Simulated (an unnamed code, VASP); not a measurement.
**SiB4Mo in VASP and in the unnamed code**

INCAR

```
SYSTEM = SiB4Mo
PREC = Accurate
ENCUT = 600
EDIFF = 1E-7
ISMEAR = 0
SIGMA = 0.1
LREAL = .FALSE.
LASPH = .TRUE.
NELM = 60
ALGO = Normal
ISIF = 3
LWAVE = .FALSE.
LCHARG = .FALSE.
GGA = PE
IBRION = 2
NSW = 90
EDIFFG = -0.04
```

Contents of KPOINTS:

```
Automatic mesh
0
G
  4 4 6
  0 0 0
```

File POSCAR:

```
SiB4Mo
1.0
    2.2483986500     -3.9839632400      0.0000000000
    2.2483986500      3.9839632400      0.0000000000
    0.0000000000      0.0000000000      3.6511018600
Si B Mo
1 4 1
Direct
    0.0000000000      0.0000000000      0.5000000000
    0.1761489700      0.8238510300      0.0000000000
    0.8238510300      0.1761489700      0.0000000000
    0.0000000000      0.5000000000      0.5000000000
    0.5000000000      0.0000000000      0.5000000000
    0.5000000000      0.5000000000      0.0000000000
```

Input for the unnamed code:

```yaml
crystal:
  lattice:
    - [2.24839865, -3.98396324, 0.0]
    - [2.24839865, 3.98396324, 0.0]
    - [0.0, 0.0, 3.65110186]
  atoms:
    - { symbol: Si, position: [0.0, 0.0, 0.5] }
    - { symbol: B, position: [0.17614897, 0.82385103, 0.0] }
    - { symbol: B, position: [0.82385103, 0.17614897, 0.0] }
    - { symbol: B, position: [0.0, 0.5, 0.5] }
    - { symbol: B, position: [0.5, 0.0, 0.5] }
    - { symbol: Mo, position: [0.5, 0.5, 0.0] }
basis:
  ecutwfc: 420
kpoints:
  mp_grid: { grid: [4, 4, 6] }
hamiltonian:
  xc: pbe
scf:
  occupations: { method: gaussian, width: 0.1 }
  lower_state_search: "off"
output:
  forces: true
  stress: true
  eigenvalues: true
relax:
  adjacent_minimum: "off"
  f_tol: 0.04
  max_steps: 70
  cell: { stress_tol: 0.4 }
```

Change from the starting cell: species swapped into the NdCuNi4 type (Cmmm, No. 65).

Alike in both runs: task relaxation of cell and atoms; functional PBE; k mesh 4 × 4 × 6; occupations gaussian, width 0.1 eV; no spin polarisation.

|  | VASP | unnamed code |
| --- | --- | --- |
| version | VASP 6.6.1 | unnamed code |
| potentials or method | VASP PAW PBE potentials, release 64 (Si, B, Mo_sv), cutoff 600 eV | scalar-relativistic, plane waves, PAW |
| valence electrons in the cell | 30 | 30 |

```csv
,VASP,unnamed code,unnamed code less VASP
"gap on the k mesh at the Fermi level, each at its own relaxed structure (eV)",none,none,-
relaxed volume (Å³/atom),8.47,8.48,+0.010
relaxed length of the cell vector where the two differ most in proportion (Å),4.533,4.534,+0.0013
```

A gap of «none» marks a metal or a gap that the smearing closes.

The k mesh is coarse, so the values compare programs but aren't converged. Noted on VASP's run: the volume moved by over 15 %.

Time and hardware:

- unnamed code: 24 s of wall time on 1 thread of an Arm Neoverse V1, started by `dft run input.yaml --threads 1 --pin off --max-ram 2560MiB --backend cpu --events-out ev --progress --plain --runs-dir out`.

Each time is that of a single run on a host shared with other jobs, which can slow it. The unnamed code's time covers its whole relaxation, of 8 steps. The unnamed code was a development build. These times show the scale of the cost.
